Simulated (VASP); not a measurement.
Runs of VASP 6.6.1 on Zn. The structure is that of space group Fm-3m (No. 225), or close to it. The cells are those of the table. This isn't the form of Zn at room conditions, which is hcp.

```tsv
task	level	cell	cutoff (eV)	gap on the mesh (eV)	pressure (GPa)
single point	PBE+D4	a = 2.800 Å, angles 60.0°, 1 atom	500	none	-4.4
relaxation of cell and atoms	PBE	relaxed from a = 2.586 Å, angles 60.0°, 1 atom	500	none	0.0
electric field gradients	PBE	a = 2.823 Å, angles 60.0°, 1 atom	400	none	-3.3
electric field gradients	PBE	a = 2.754 Å, angles 60.0°, 1 atom	400	none	1.6
electric field gradients	PBE	a = 2.730 Å, angles 60.0°, 1 atom	400	none	(a)
```

Alike in all rows: potentials or basis VASP PAW PBE potentials, release 64 (Zn); no spin polarisation; k mesh 15 × 15 × 15; smearing fermi-dirac 0.05 eV.

Task: Fill in the values left out.

Result: (a) 3.9.

Caveats: the cell stands under tension (at least some runs); the cell stands under pressure (at least some runs).

A gap of «none» marks levels without a gap at the run's occupations.

Run times: 5 timed runs behind this needed 13 to 37 s of wall time each (median 17 s), on one MPI rank of various AMD EPYC and Intel Xeon processors. Among them: PBE+D4 single point, 19 s; PBE cell relaxation, 37 s. This isn't a like-for-like benchmark. The hosts were shared, so the times are rough.
